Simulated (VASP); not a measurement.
# SiC3: single point with PBE

Crystal: SiC3.

```xyz
4
Lattice="-1.2743 1.2743 6.9053 1.2743 -1.2743 6.9053 1.2743 1.2743 -6.9053" Properties=species:S:1:pos:R:3 pbc="T T T"
Si    0.0000    0.0000    0.0000
C     0.0000    0.0000    6.9053
C     1.2743    0.0000    3.4527
C     0.0000    1.2743    3.4527
```

```
Program                : VASP 6.6.1
Task                   : single point
Functional             : PBE
Potentials or basis    : VASP PAW PBE potentials, release 64 (Si, C)
Cutoff                 : 520 eV
k mesh                 : 8 × 8 × 8
Occupations            : gaussian, width 0.1 eV
Spin                   : no spin polarisation
Dipole correction      : no
Further INCAR settings : ALGO = Normal; EDIFF = 1e-06; NBANDS = 16
```

The pressure is 0.0 GPa and the band gap on the k mesh is zero (bands 8 and 9 overlap by 0.76 eV).

Stress tensor (GPa, compression positive):
```
-0.06  0.00  0.00
 0.00 -0.06  0.00
 0.00  0.00  0.16
```

Levels at points of the mesh, in eV from the Fermi level:
```tsv
k point	band 4	band 5	band 6	band 7	band 8	band 9	band 10	band 11	band 12	band 13
(0.00, 0.00, 0.00)	-4.13	-2.50	-2.50	-1.13	-1.13	2.61	2.87	5.93	6.37	8.73
(0.50, 0.00, 0.00)	-10.80	-2.16	-1.02	-0.36	0.25	1.21	2.37	2.37	6.63	7.24
(0.50, 0.50, 0.00)	-7.91	-7.90	-7.28	-7.25	-1.36	1.00	1.12	1.20	4.73	7.12
(0.50, 0.50, 0.50)	-5.37	-2.50	-2.50	-1.13	-1.13	2.61	4.46	6.09	6.21	6.96
```

Wall time 7.3 min on 1 thread of Intel(R) Xeon(R) Platinum 8488C (Sapphire Rapids), on a shared host, peak memory 0.36 GiB.

Caveat: semilocal functionals underestimate gaps, and a narrow one can read as zero.
